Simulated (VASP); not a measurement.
AgCl: single point with PBE

The system is AgCl.

```
Ag Cl
1.0
     3.39559    0.00000    0.00000
     0.00000    3.39559    0.00000
     0.00000    0.00000    3.39559
Ag Cl
1 1
Cartesian
  0.0000 0.0000 0.0000
  1.6978 1.6978 1.6978
```

```yaml
Program: VASP 6.6.1
Task: single point
Functional: PBE
Potentials_or_basis: VASP PAW PBE potentials, release 64 (Ag, Cl)
Cutoff: 520 eV
k_mesh: 8 × 8 × 8
Occupations: fermi-dirac, width 0.02 eV
Spin: non-collinear spin, zero start, spin-orbit coupling
Starting_moments: "[[0.0, 0.0, 0.0], [0.0, 0.0, 0.0]] μB"
```

```
Pressure                                              : 1.4 GPa
Net moment                                            : 0.00 μB per cell
Valence electrons inside the program's atomic spheres : Ag 9.65; Cl 5.08
```

Moments on the atoms (μB; x, y, z):
```
Ag  0.00 0.00 0.00
Cl  0.00 0.00 0.00
```

Run time: 61 s on 1 thread of AMD EPYC 9755 128-Core Processor, with other jobs on the host, peak memory 0.24 GiB.

Caveat: the structure was generated, so it needn't be the stable form of AgCl.
